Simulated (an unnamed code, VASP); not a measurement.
## Pd: VASP beside the unnamed code

```
Pd
1.0
     2.94156    0.00000    0.00000
    -1.47078    2.54747    0.00000
     0.00000    0.00000    4.89145
Pd
2
Direct
  0.66667 0.33333 0.75000
  0.33333 0.66667 0.25000
```

Change from the starting cell: volume scaled by 1.18, LAPW.

Alike in both runs: task single point; functional PBE; k mesh 14 × 14 × 7; occupations fermi-dirac, width 0.05 eV; collinear spin.

|  | VASP | unnamed code |
| --- | --- | --- |
| version | VASP 6.6.1 | unnamed code |
| potentials or method | VASP PAW PBE potentials, release 64 (Pd), cutoff 520 eV | all-electron LAPW, scalar-relativistic |

VASP gave:

- pressure (GPa): -17.6
- traceless stress, the component that is largest in VASP (GPa): 0.08
- net moment per atom (μB): 0.42
- size of the moment on the site where the two differ most (μB): 0.43

What did the unnamed code give for the same quantities?

Pressure (GPa): -17.6; traceless stress, the component that is largest in VASP (GPa): 0.13; net moment per atom (μB): 0.43; size of the moment on the site where the two differ most (μB): 0.44.

Site moments also hang on the region over which each program counts them. The unnamed code ran all-electron here, and VASP with PAW potentials.

Run times:

|  | VASP | unnamed code |
| --- | --- | --- |
| wall time | not given | 63 s |
| run on | 1 core | 1 thread |
| processor | Intel Xeon Platinum 8488C (Sapphire Rapids) | Arm Neoverse V2 |
| launch command | `mpirun -np 1 vasp_std > vasp.out` | `dft run input.yaml --threads 1 --pin off --max-ram 3072MiB --backend cpu --events-out ev --progress --plain --runs-dir out` |

Each time is that of a single run on a host shared with other jobs, which can slow it. A time includes anything else that the run computed. The unnamed code was a development build. These times show the scale of the cost.
